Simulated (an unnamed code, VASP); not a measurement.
# Two plane-wave programs on LiPb2O3

```xyz
6
Lattice="5.6429 0.0000 0.0000 -2.8214 4.8869 0.0000 0.0000 0.0000 3.4360" Properties=species:S:1:pos:R:3 pbc="T T T"
Li    0.0000    0.0000    0.0000
Pb    0.0000    3.2579    0.0000
Pb    2.8214    1.6290    0.0000
O     2.8214    0.0000    1.7180
O     1.4107    2.4434    1.7180
O    -1.4107    2.4434    1.7180
```

Alike in both runs: task relaxation of cell and atoms; functional PBE; k mesh 6 × 6 × 6; occupations gaussian, width 0.1 eV; no spin polarisation.

|  | VASP | unnamed code |
| --- | --- | --- |
| version | VASP 6.6.1 | unnamed code |
| potentials or method | VASP PAW PBE potentials, release 64 (Li_sv, Pb_d, O), cutoff 600 eV | scalar-relativistic, plane waves, PAW |
| valence electrons in the cell | 49 | 49 |

```csv
,VASP,unnamed code,unnamed code less VASP
"gap on the k mesh at the Fermi level, each at its own relaxed structure (eV)",none,none,-
relaxed volume (Å³/atom),18.85,18.83,-0.020
relaxed length of the cell vector where the two differ most in proportion (Å),6.299,6.293,-0.0057
```

A gap of «none» marks a metal or a gap that the smearing closes.

Spin-orbit coupling is off throughout. Noted on VASP's run: the cutoff is under 1.25 times that of the potentials, so the pressure is a little rough; the volume moved by over 15 %.

Run times:

|  | VASP | unnamed code |
| --- | --- | --- |
| wall time | not given | 34 s |
| run on | 1 core | 1 thread |
| processor | Intel Xeon 8259CL | virtual AMD Turin (Zen 5) |
| launch command | `mpirun -np 1 vasp_std > vasp.out` | `dft run input.yaml --threads 1 --pin off --max-ram 2560MiB --backend cpu --events-out ev --progress --plain --runs-dir out` |

Each run was timed once on a host shared with other jobs, which can slow it. The unnamed code's time covers its whole relaxation, of 8 steps. The unnamed code was a development build.
